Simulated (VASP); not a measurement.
# NaPd (Cmcm) in VASP: relaxation of cell and atoms with PBE

Aim: the relaxation of cell and atoms of NaPd with PBE.

Everything below comes from runs of VASP 6.6.1. Logs are shortened: lines on timing, memory, paths and dates and some standing lists are left out, and cuts for length are marked.

**1. The cell of the first run**

Symmetry: Cmcm, No. 63, orthorhombic system. Conventional cell: a = 3.742 Å, b = 9.874 Å, c = 3.717 Å, α = 90.00°, β = 90.00°, γ = 90.00°. Within 3.5 Å of Na (site symmetry m2m) lie 7 Pd at 2.69 to 3.00 Å and 6 Na at 3.34 to 3.43 Å. Pd (site symmetry m2m) has 2 Pd at 2.10 Å and 7 Na at 2.69 to 3.00 Å within 3.1 Å.

**2. Relaxation of cell and atoms, PBE**

File INCAR:

```
SYSTEM = NaPd
PREC     = Accurate       ! precision mode
ENCUT    = 1130           ! plane-wave cutoff, eV
EDIFF    = 1E-7           ! SCF threshold, eV
ISMEAR   = 0              ! smearing method
SIGMA    = 0.1            ! smearing width, eV
LREAL    = .False.        ! projectors in reciprocal space
LASPH    = .True.         ! aspherical terms in the spheres
NELM     = 120            ! most SCF steps
ALGO     = Normal         ! electronic algorithm
ISIF     = 3              ! what is computed and relaxed
LWAVE    = .False.        ! write WAVECAR
LCHARG   = .False.        ! write CHGCAR
GGA      = PE             ! functional
IBRION   = 2              ! ionic algorithm
NSW      = 90             ! ionic steps
EDIFFG   = -0.04          ! ionic threshold
GGA_COMPAT= .False.      
NELMIN   = 4
```

File KPOINTS:

```
regular mesh
0
Gamma
  6 6 6
  0 0 0
```

File POSCAR:

```
NaPd
1.0
    1.8710586083     -4.9368134226      0.0000000000
    1.8710586083      4.9368134226      0.0000000000
    0.0000000000      0.0000000000      3.7168326408
Na Pd
2 2
Direct
    0.8540000000      0.1460000000      0.7500000000
    0.1460000000      0.8540000000      0.2500000000
    0.5500000000      0.4500000000      0.7500000000
    0.4500000000      0.5500000000      0.2500000000
```

Potentials or basis: VASP PAW PBE potentials, release 64 (Na_sv, Pd_sv_GW).

On the command line:

```sh
$ cat potpaw_PBE.64/Na_sv/POTCAR potpaw_PBE.64/Pd_sv_GW/POTCAR > POTCAR
$ mpirun -np 1 vasp_std > vasp.out
```

OUTCAR:

```text
SYSTEM = NaPd
   PREC = Accurate
   ENCUT = 1130
   EDIFF = 1E-7
   ISMEAR = 0
   LREAL = .False.
   LASPH = .True.
   NELM = 120
   ISIF = 3
   GGA = PE
   IBRION = 2
   NSW = 90
   EDIFFG = -0.04
   NELMIN = 4

 ion  position               nearest neighbor table
   1  0.854  0.146  0.750-
   2  0.146  0.854  0.250-
   3  0.550  0.450  0.750-   4 2.10   4 2.10
   4  0.450  0.550  0.250-   3 2.10   3 2.10

  LATTYP: Found a base centered orthorhombic cell.
 ALAT       =     3.7421172166
 B/A-ratio  =     2.6385135135
 C/A-ratio  =     0.9932432432

  Lattice vectors:

 A1 = (   1.8710586083,  -4.9368134226,   0.0000000000)
 A2 = (   1.8710586083,   4.9368134226,   0.0000000000)
 A3 = (   0.0000000000,   0.0000000000,   3.7168326408)

Analysis of symmetry for initial positions (statically):
=====================================================================
 Subroutine PRICEL returns:
 Original cell was already a primitive cell.

 Routine SETGRP: Setting up the symmetry group for a
 base centered orthorhombic supercell.

 Subroutine GETGRP returns: Found  8 space group operations
 (whereof  4 operations were pure point group operations)
 out of a pool of  8 trial point group operations.

The static configuration has the point symmetry C_2h.
 The point group associated with its full space group is D_2h.

Analysis of symmetry for dynamics (positions and initial velocities):
=====================================================================
 Subroutine PRICEL returns:
 Original cell was already a primitive cell.

 Routine SETGRP: Setting up the symmetry group for a
 base centered orthorhombic supercell.

 Subroutine GETGRP returns: Found  8 space group operations
 (whereof  4 operations were pure point group operations)
 out of a pool of  8 trial point group operations.

The dynamic configuration has the point symmetry C_2h.
 The point group associated with its full space group is D_2h.

 Subroutine INISYM returns: Found  8 space group operations
 (whereof  4 operations are pure point group operations),
 and found     1 'primitive' translations

----------------------------------------------------------------------------------------

                                     Primitive cell

  volume of cell :      68.6653

  direct lattice vectors                    reciprocal lattice vectors
     1.871058608 -4.936813423  0.000000000     0.267228401 -0.101279906  0.000000000
     1.871058608  4.936813423  0.000000000     0.267228401  0.101279906  0.000000000
     0.000000000  0.000000000  3.716832641     0.000000000  0.000000000  0.269046281

  length of vectors
     5.279487388  5.279487388  3.716832641     0.285777252  0.285777252  0.269046281

  position of ions in fractional coordinates (direct lattice)
     0.854000000  0.146000000  0.750000000
     0.146000000  0.854000000  0.250000000
     0.550000000  0.450000000  0.750000000
     0.450000000  0.550000000  0.250000000

  ion indices of the primitive-cell ions
   primitive index   ion index
                 1           1
                 2           2
                 3           3
                 4           4

----------------------------------------------------------------------------------------

 KPOINTS: regular mesh

Automatic generation of k-mesh.
 Grid dimensions read from file:
 generate k-points for:    6    6    6

 Generating k-lattice:

  Cartesian coordinates                     Fractional coordinates (reciprocal lattice)
     0.044538067 -0.016879984  0.000000000     0.166666667  0.000000000  0.000000000
     0.044538067  0.016879984  0.000000000     0.000000000  0.166666667  0.000000000
     0.000000000  0.000000000  0.044841047     0.000000000  0.000000000  0.166666667

  Length of vectors
     0.047629542  0.047629542  0.044841047

  Shift w.r.t. Gamma in fractional coordinates (k-lattice)
     0.000000000  0.000000000  0.000000000

 Subroutine IBZKPT returns following result:
 ===========================================

 Found     52 irreducible k-points:

 Following reciprocal coordinates:
            Coordinates               Weight
  0.000000  0.000000  0.000000      1.000000
  0.166667  0.000000  0.000000      4.000000
  0.333333  0.000000  0.000000      4.000000
  0.500000  0.000000  0.000000      2.000000
  0.166667  0.166667  0.000000      2.000000
  0.333333  0.166667  0.000000      4.000000
[... 16 lines left out ...]
  0.333333  0.333333  0.166667      4.000000
  0.500000  0.333333  0.166667      8.000000
 [... further k-points ...]
   k-points           NKPTS =     52   k-points in BZ     NKDIM =     52   number of bands    NBANDS=     32
   number of dos      NEDOS =    301   number of ions     NIONS =      4
   total plane-waves  NPLWV = 151200
   dimension x,y,z NGX =    60 NGY =   60 NGZ =   42
   dimension x,y,z NGXF=   120 NGYF=  120 NGZF=   84
   ions per type =               2   2
   NGX,Y,Z   is equivalent  to a cutoff of  18.89, 18.89, 18.79 a.u.
   NGXF,Y,Z  is equivalent  to a cutoff of  37.79, 37.79, 37.57 a.u.
 SYSTEM =  NaPd
   PREC   = accura    normal or accurate (medium, high low for compatibility)
   ISTART =      0    job   : 0-new  1-cont  2-samecut
   ICHARG =      2    charge: 1-file 2-atom 10-const
   ISPIN  =      1    spin polarized calculation?
   LNONCOLLINEAR =      F non collinear calculations
   LSORBIT =      F    spin-orbit coupling
   LASPH  =      T    aspherical Exc in radial PAW
   ENCUT  = 1130.0 eV  83.05 Ry    9.11 a.u.  14.47 14.47 10.19*2*pi/ulx,y,z
   NELM   =    120;   NELMIN=  4; NELMDL= -5     # of ELM steps
   EDIFF  = 0.1E-06   stopping-criterion for ELM
   LREAL  =      F    real-space projection
   EDIFFG = -.4E-01   stopping-criterion for IOM
   NSW    =     90    number of steps for IOM
   IBRION =      2    ionic relax: 0-MD 1-quasi-New 2-CG
   NFREE  =      1    steps in history (QN), initial steepest desc. (CG)
   ISIF   =      3    stress and relaxation
   ISYM   =      2    0-nonsym 1-usesym 2-fastsym
   POTIM  = 0.5000    time-step for ionic-motion
   TEBEG  =    0.0;   TEEND  =   0.0 temperature during run
   PSTRESS=    0.0 pullay stress
   NELECT =      54.0000    total number of electrons
   NUPDOWN=      -1.0000    fix difference up-down
   EMIN   =  10.00;   EMAX   =-10.00  energy-range for DOS
   EFERMI =   0.00;   METHOD = LEGACY
   ISMEAR =     0;   SIGMA  =   0.10  broadening in eV -4-tet -1-fermi 0-gaus
   EFERMI_NEDOS =   21; number of points for ismear=-14 and -15
   IALGO  =     38    algorithm
   IMIX   =      4    mixing-type and parameters
     AMIX     =   0.40;   BMIX     =  1.00
     AMIX_MAG =   1.60;   BMIX_MAG =  1.00
  volume/ion in A,a.u.               =      17.17       115.84
  Fermi-wavevector in a.u.,A,eV,Ry     =   1.511102  2.855568 31.067932  2.283429
  Thomas-Fermi vector in A             =   2.621204
   LORBIT       =      0    0 simple, 1 ext, 2 COOP (PROOUT), +10 PAW based schemes
   GGA     = PE    functional components
   LHFCALC =     F    Hartree Fock is set to
   AEXX    =    0.0000 exact exchange contribution
   IVDW    =     0    specifies the selected vdW correction
   LEPSILON=     F    determine dielectric tensor
   LRPA    =     F    only Hartree local field effects (RPA)
 conjugate gradient relaxation of ions
 non-spin polarized calculation
 Gauss-broadening in eV      SIGMA  =   0.10
  energy-cutoff  :     1130.00
  volume of cell :       68.67
 maximum number of plane-waves:      5950
 NGX is ok and might be reduce to    60

--------------------------------------- Ionic step        1  -------------------------------------------

 number of electron      54.0000006 magnetization

 Free energy of the ion-electron system (eV)
  ---------------------------------------------------
  ext. energy  EPLUGINS =         0.00000000
  ---------------------------------------------------
  free energy    TOTEN  =        -6.16000551 eV

  energy without entropy =       -6.14432286  energy(sigma->0) =       -6.15216419

 E-fermi :   5.1195     XC(G=0): -10.3900

 val. band max:        5.1106571878   @ k =   0.3333   0.0000   0.3333
 cond. band min:       5.1281381891   @ k =   0.5000   0.3333   0.3333
 fundamental gap:      0.0174810012
 Fermi energy:         5.1195269880

 k-point     1 :       0.0000    0.0000    0.0000
  band No.  band energies     occupation
      1     -79.6172      2.00000
      2     -79.1596      2.00000
      3     -46.6173      2.00000
      4     -46.4956      2.00000
      5     -46.4889      2.00000
      6     -45.3779      2.00000
[... 829 lines left out ...]
     31      11.6044      0.00000
     32      13.9026      0.00000

 [... further k-points ...]

------------------------ aborting loop because EDIFF is reached ----------------------------------------

  FORCE on cell =-STRESS in cart. coord.  units (eV):
  Direction    XX          YY          ZZ          XY          YZ          ZX
  --------------------------------------------------------------------------------------
  -------------------------------------------------------------------------------------
  Total        7.5478432     12.1042621     34.0572297      0.0000000     -0.0000000      0.0000000
  in kB      176.1149978    282.4306302    794.6626353      0.0000000     -0.0000000      0.0000000
  external PRESSURE =     417.7360878 kB  Pullay stress =       0.0000000 kB
[... 95 lines left out ...]
  FREE ENERGIE OF THE ION-ELECTRON SYSTEM (eV)
  ---------------------------------------------------
  free  energy   TOTEN  =        -9.6959332558 eV

  energy  without entropy=       -9.6890044576  energy(sigma->0) =       -9.69246886

 E-fermi :   3.8350     XC(G=0): -10.0071

 val. band max:        3.8025211489   @ k =   0.1667   0.1667   0.5000
 cond. band min:       3.8731072478   @ k =  -0.1667   0.1667   0.3333
 fundamental gap:      0.0705860989
 Fermi energy:         3.8349609938

 k-point     1 :       0.0000    0.0000    0.0000
  band No.  band energies     occupation
      1     -79.4161      2.00000
      2     -79.3935      2.00000
      3     -47.4751      2.00000
      4     -47.4726      2.00000
      5     -45.3020      2.00000
      6     -45.2277      2.00000
[... 829 lines left out ...]
     31      10.9782      0.00000
     32      11.7740      0.00000

 [... further k-points ...]

[... ionic steps 4 to 29 ...]

--------------------------------------- Ionic step       30  -------------------------------------------

 number of electron      53.9999997 magnetization

------------------------ aborting loop because EDIFF is reached ----------------------------------------

  FORCE on cell =-STRESS in cart. coord.  units (eV):
  Direction    XX          YY          ZZ          XY          YZ          ZX
  --------------------------------------------------------------------------------------
  -------------------------------------------------------------------------------------
  Total        0.0184897      0.1797834     -0.1183436      0.0000000     -0.0000000      0.0000000
  in kB        0.3841826      3.7355734     -2.4589657      0.0000000     -0.0000000      0.0000000
  external PRESSURE =       0.5535968 kB  Pullay stress =       0.0000000 kB
[... 61 lines left out ...]
  energy  without entropy=      -10.1280839215  energy(sigma->0) =      -10.13497020

--------------------------------------- Ionic step       32  -------------------------------------------

 number of electron      53.9999995 magnetization

 Free energy of the ion-electron system (eV)
  ---------------------------------------------------
  ext. energy  EPLUGINS =         0.00000000
  ---------------------------------------------------
  free energy    TOTEN  =       -10.14249965 eV

  energy without entropy =      -10.12889047  energy(sigma->0) =      -10.13569506

 E-fermi :   3.8190     XC(G=0):  -9.9693

 val. band max:        3.8176588485   @ k =   0.5000   0.0000   0.3333
 cond. band min:       3.8204426513   @ k =   0.3333   0.1667   0.0000
 fundamental gap:      0.0027838028
 Fermi energy:         3.8189663222

 k-point     1 :       0.0000    0.0000    0.0000
  band No.  band energies     occupation
      1     -79.4841      2.00000
      2     -79.4633      2.00000
      3     -47.9528      2.00000
      4     -47.9465      2.00000
      5     -45.3381      2.00000
      6     -45.2558      2.00000
[... 829 lines left out ...]
     31      10.6338      0.00000
     32      11.4544      0.00000

 [... further k-points ...]

------------------------ aborting loop because EDIFF is reached ----------------------------------------

  FORCE on cell =-STRESS in cart. coord.  units (eV):
  Direction    XX          YY          ZZ          XY          YZ          ZX
  --------------------------------------------------------------------------------------
  -------------------------------------------------------------------------------------
  Total       -0.0101952      0.1041720     -0.0686580      0.0000000      0.0000000      0.0000000
  in kB       -0.2115010      2.1610622     -1.4243187      0.0000000      0.0000000      0.0000000
  external PRESSURE =       0.1750808 kB  Pullay stress =       0.0000000 kB
[... 19 lines left out ...]
  FREE ENERGIE OF THE ION-ELECTRON SYSTEM (eV)
  ---------------------------------------------------
  free  energy   TOTEN  =       -10.1424996533 eV

  energy  without entropy=      -10.1288904696  energy(sigma->0) =      -10.13569506

 reached required accuracy - stopping structural energy minimisation
```

It took 1.7 h on 1 thread of Intel Xeon 6975P-C (Granite Rapids), shared host; peak memory 0.74 GiB.

What came out:

```yaml
Free_energy: -10.1425 eV
Relaxed_volume: 19.31 Å³/atom
Relaxed_cell: a = 5.729 Å, b = 5.729 Å, c = 4.790 Å, α = 90.00°, β = 90.00°, γ = 150.57°
Space_group_after_relaxing_to_0.1_Å: Cmcm (No. 63)
Energy_gained_by_relaxing: 995.6 meV/atom
Ionic_steps: 32
Pressure_after_relaxing: 0.0 GPa
Largest_force_after_relaxing: 0.017 eV/Å
Band_gap_on_the_k_mesh: zero (bands 27 and 28 overlap by 3.22 eV)
```

Forces in eV/Å, atoms in the order of the input:
```
Na   0.000 -0.015  0.000
Na   0.000  0.015  0.000
Pd   0.000  0.017  0.000
Pd   0.000 -0.017  0.000
```

Stress tensor (GPa, compression positive):
```
-0.02  0.00  0.00
 0.00  0.22  0.00
 0.00  0.00 -0.14
```

Step by step:
```
step  energy change (eV)  largest force (eV/Å)  pressure (GPa)  volume (Å³)
   1              0.0000                7.9270           41.77        68.67
   2             -2.2070                0.7690           -6.87       121.12
   3             -3.5359                0.1975           -1.31        90.69
   4             -3.5408                0.1456           -1.00        90.12
   5             -3.5450                0.1083           -0.31        88.93
   6             -3.5444                0.1177           -0.57        89.37
   7             -3.5525                0.0874           -0.44        88.78
   8             -3.5761                0.0171           -0.05        86.98
   9             -3.6127                0.2723            1.02        83.32
  10             -3.4841                1.0858            5.20        75.71
  11             -3.6161                0.3180            1.24        82.67
  12             -3.6200                0.3322            1.24        82.56
  13             -3.6310                0.3736            1.22        82.23
  14             -3.6505                0.4609            1.24        81.53
  15             -3.6694                0.6525            1.46        79.99
  16             -3.7006                0.6349            0.96        80.20
  17             -3.7685                0.5741           -0.28        80.66
  18             -3.7389                0.4319           -1.58        80.91
  19             -3.7893                0.5250           -0.92        80.84
  20             -3.8246                0.4730           -0.71        80.15
  21             -3.8833                0.3434            0.14        78.01
  22             -3.8873                0.3098            0.49        77.29
  23             -3.9063                0.2535            0.16        77.64
  24             -3.9435                0.2605           -0.78        78.71
  25             -3.9304                0.2551           -2.16        80.88
  26             -3.9521                0.2590           -1.39        79.55
  27             -3.9676                0.1737           -0.66        78.31
  28             -3.9734                0.0691            0.27        76.92
  29             -3.9780                0.0533            0.20        76.98
  30             -3.9818                0.0176            0.06        77.11
  31             -3.9819                0.0210            0.07        77.10
  32             -3.9825                0.0169            0.02        77.23
```

Final structure:
```yaml
crystal:
  lattice:
    - [1.45506, -5.54088, 0.00000]
    - [1.45506, 5.54088, 0.00000]
    - [0.00000, 0.00000, 4.78966]
  atoms:
    - { symbol: Na, position: [0.83157, 0.16843, 0.75000] }
    - { symbol: Na, position: [0.16843, 0.83157, 0.25000] }
    - { symbol: Pd, position: [0.55894, 0.44106, 0.75000] }
    - { symbol: Pd, position: [0.44106, 0.55894, 0.25000] }
```

Levels at points of the mesh, in eV from the Fermi level:
| k point | band 25 | band 26 | band 27 | band 28 | band 29 | band 30 |
| --- | --- | --- | --- | --- | --- | --- |
| (0.00, 0.00, 0.00) | -0.85 | -0.72 | -0.26 | 0.86 | 1.77 | 1.96 |
| (0.50, 0.00, 0.00) | -1.06 | -0.06 | 0.82 | 2.51 | 3.33 | 4.37 |
| (0.50, 0.50, 0.00) | -1.22 | -0.86 | -0.72 | -0.25 | 2.90 | 4.37 |
| (0.00, 0.00, 0.50) | -0.61 | -0.61 | -0.44 | -0.44 | 1.97 | 1.97 |
| (0.50, 0.00, 0.50) | -0.22 | -0.22 | 2.71 | 2.71 | 3.47 | 3.47 |
| (0.50, 0.50, 0.50) | -1.11 | -1.11 | -0.45 | -0.45 | 0.39 | 0.39 |

Caveat: a cell axis changed by over 15 % at a fixed basis, so the end point is rough.
